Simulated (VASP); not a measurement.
# ZnSe: single point with PBE

The system is ZnSe.

```
Zn Se
1.0
     0.00000    2.65876    2.65876
     2.65876    0.00000    2.65876
     2.65876    2.65876    0.00000
Zn Se
1 1
Direct
  0.00000 0.00000 0.00000
  0.50000 0.50000 0.50000
```

```yaml
Program: VASP 6.6.1
Task: single point
Functional: PBE
Potentials_or_basis: VASP PAW PBE potentials, release 64 (Zn, Se)
Cutoff: 500 eV
k_mesh: 6 × 6 × 6
Occupations: fermi-dirac, width 0.02 eV
Spin: non-collinear spin, zero start, spin-orbit coupling
Starting_moments: "[[0.0, 0.0, 0.0], [0.0, 0.0, 0.0]] μB"
```

The pressure is 2.5 GPa, the net moment is 0.00 μB per cell and the valence electrons inside the program's atomic spheres are Zn 10.62; Se 3.87.

Moments on the atoms (μB; x, y, z):
```
Zn  0.00 0.00 0.00
Se  0.00 0.00 0.00
```

It took 34 s on 1 thread of AMD EPYC 7R43 64-Core Processor (Zen 3), with other jobs on the host, peak memory 0.21 GiB.

Caveat: the structure was generated, so it needn't be the stable form of ZnSe.
